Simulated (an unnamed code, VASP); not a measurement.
Two plane-wave programs on Hf

POSCAR

```
Hf
1.0
    3.1247309394      0.0000000000      0.0000000000
   -1.5623654697      2.7060963735      0.0000000000
    0.0000000000      0.0000000000      4.9345563426
Hf
2
Direct
    0.3333333333      0.6666666667      0.2500000000
    0.6666666667      0.3333333333      0.7500000000
```

The input INCAR.step1:

```
ALGO = Normal
EDIFF = 1E-4
ENCUT = 520
GGA = PE
ISMEAR = 0
LASPH = True
LCHARG = False
LREAL = False
LWAVE = True
NBANDS = 17
NELM = 60
PREC = Accurate
SIGMA = 0.1
```

Contents of INCAR.step2:

```
ALGO = Normal
EDIFF = 1E-6
ENCUT = 520
ISIF = 2
ISMEAR = 0
ISTART = 1
LASPH = True
LCHARG = False
LMIXTAU = True
LREAL = False
LWAVE = False
METAGGA = R2SCAN
NBANDS = 17
NELM = 60
PREC = Accurate
SIGMA = 0.1
```

The input KPOINTS:

```
k-points
0
Gamma
  6 6 4
```

Input for the unnamed code:

```yaml
crystal:
  lattice:
    - [3.1247309394, 0.0, 0.0]
    - [-1.5623654697, 2.7060963735, 0.0]
    - [0.0, 0.0, 4.9345563426]
  atoms:
    - { symbol: Hf, position: [0.3333333333, 0.6666666667, 0.25] }
    - { symbol: Hf, position: [0.6666666667, 0.3333333333, 0.75] }
basis:
  ecutwfc: 500
kpoints:
  mp_grid: { grid: [6, 6, 4] }
hamiltonian:
  xc: r2scan
scf:
  occupations: { method: gaussian, width: 0.1 }
output:
  forces: true
  stress: true
  eigenvalues: true
```

Alike in both runs: task single point; functional r2SCAN; k mesh 6 × 6 × 4; occupations gaussian, width 0.1 eV; no spin polarisation.

```csv
,VASP,unnamed code
version,VASP 6.6.1,unnamed code
potentials or method,"VASP PAW PBE potentials, release 64 (Hf_pv)","scalar-relativistic, plane waves, PAW"
plane-wave cutoff (eV),520,500
valence electrons in the cell,20,52
```

The unnamed code gave:

- gap on the k mesh at the Fermi level (eV): none
- pressure (GPa): 8.7
- traceless stress, the component that is largest in VASP (GPa): 0.61

**Question.** Which values does VASP return?

**Answer.** gap on the k mesh at the Fermi level (eV): none; pressure (GPa): 8.2; traceless stress, the component that is largest in VASP (GPa): 0.55.

VASP's potentials were made for PBE, not for r2SCAN. A gap of «none» marks a metal or a gap that the smearing closes. The functional is the same, so the differences come from potentials, cutoffs and numerics. VASP's potentials hold 20 valence electrons a cell and the unnamed code's 52, so a difference there can come from the potentials and not from the codes.

The k mesh is coarse, so the values compare programs but aren't converged. Spin-orbit coupling is off throughout.

Run times:

- unnamed code: 4.6 s of wall time on 1 thread of a virtual AMD Turin (Zen 5), started by `dft run input.yaml --threads 1 --pin off --max-ram 2560MiB --backend cpu --events-out ev --progress --plain --runs-dir out`.

Each run was timed once on a shared host, so it is rough. A time includes anything else that the run computed. The unnamed code was a development build. These times show the scale of the cost.
